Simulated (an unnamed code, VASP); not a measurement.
One calculation of TaN, two programs

```xyz
6
Lattice="5.0899 0.0000 0.0000 -2.5450 4.4080 0.0000 0.0000 0.0000 2.8516" Properties=species:S:1:pos:R:3 pbc="T T T"
Ta    0.0000    2.9387    1.4258
Ta    2.5450    1.4693    1.4258
Ta    0.0000    0.0000    0.0000
N     2.0135    0.0000    0.0000
N     1.5382    2.6642    0.0000
N    -1.0068    1.7438    0.0000
```

Change from the starting cell: volume scaled by 0.94, ions relaxed.

Alike in both runs: functional PBE; k mesh 10 × 10 × 16; occupations fermi-dirac, width 0.05 eV; collinear spin.

The unnamed code relaxed the structure, and its values are those at the end. VASP's run is a single point on that final structure, the one shown.

|  | VASP | unnamed code |
| --- | --- | --- |
| version | VASP 6.6.1 | unnamed code |
| potentials or method | VASP PAW PBE potentials, release 64 (Ta_pv, N) | plane-wave PAW, scalar-relativistic |
| plane-wave cutoff (eV) | 520 | 420 |
| valence electrons in the cell | 48 | 54 |

The unnamed code gave:

```
pressure (GPa)                     : 28.0
rms of the force components (eV/Å) : 0.000
net moment per atom (μB)           : 0.00
```

Question: What did VASP give for the same quantities?

Answer: Pressure (GPa): 29.0; rms of the force components (eV/Å): 0.005; net moment per atom (μB): 0.00.

VASP's potentials hold 48 valence electrons a cell and the unnamed code's 54, so a difference there can come from the potentials and not from the codes. The unnamed code's warnings: seeded moment not kept, stress scf threshold loose.

Neither program's run includes spin-orbit coupling.

How long it took:

- unnamed code: 92 s of wall time on 1 thread of an AMD EPYC 9R14 (Zen 4), started by `dft run input.yaml --threads 1 --pin off --max-ram 3072MiB --backend cpu --events-out ev --progress --plain --runs-dir out`.

Each time is that of a single run on a host shared with other jobs, which can slow it. The unnamed code's time covers its whole relaxation, of 3 steps. The unnamed code was a development build.
